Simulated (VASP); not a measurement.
The system is Al2W3.

```
Al W
1.0
    -1.58500    1.58500    7.92000
     1.58500   -1.58500    7.92000
     1.58500    1.58500   -7.92000
Al W
2 3
Direct
  0.20000 0.20000 0.00000
  0.80000 0.80000 0.00000
  0.00000 0.00000 0.00000
  0.40000 0.40000 0.00000
  0.60000 0.60000 0.00000
```

* Program: VASP 6.6.1
* Task: relaxation of cell and atoms
* Functional: PBE
* Potentials or basis: VASP PAW PBE potentials, release 64 (Al, W_sv)
* Cutoff: 600 eV
* k mesh: 7 × 7 × 7
* Occupations: gaussian, width 0.2 eV
* Spin: no spin polarisation

At the start: pressure -2.5 GPa; volume 15.92 Å³/atom.

**Question.** How do energy, volume and symmetry change on relaxing?

**Answer.** Over 8 steps the energy falls by 22.2 meV/atom and the volume is 15.71 Å³/atom (-1.3 %); space group I4/mmm (No. 139, to 0.1 Å) before and after.

The path:
```
step  energy change (eV)  largest force (eV/Å)  pressure (GPa)  volume (Å³)
   1              0.0000                0.2161           -2.49        79.59
   2             -0.0625                0.2524            5.62        76.73
   3             -0.0682                0.1874            3.78        77.33
   4             -0.1076                0.2021            0.60        78.36
   5             -0.1078                0.1958            0.76        78.30
   6             -0.1098                0.0935           -0.54        78.73
   7             -0.1098                0.1089           -0.37        78.67
   8             -0.1108                0.0577           -0.11        78.54
```

Final structure:
```
Al W
1.0
    -1.61128    1.61128    7.56275
     1.61128   -1.61128    7.56275
     1.61128    1.61128   -7.56275
Al W
2 3
Direct
  0.19996 0.19996 0.00000
  0.80004 0.80004 0.00000
  0.00000 0.00000 0.00000
  0.39942 0.39942 0.00000
  0.60058 0.60058 0.00000
```

Caveat: the relaxation stopped at a loose force limit of 0.08 eV/Å, so its end isn't a converged minimum.

Time and hardware: the PBE cell relaxation behind this (5 atoms in its input) took 53 min of wall time on one MPI rank of AMD EPYC 9R45 (Zen 5). The command was `mpirun -np 1 vasp_std > vasp.out`. The host was shared with other jobs, which can slow a run.
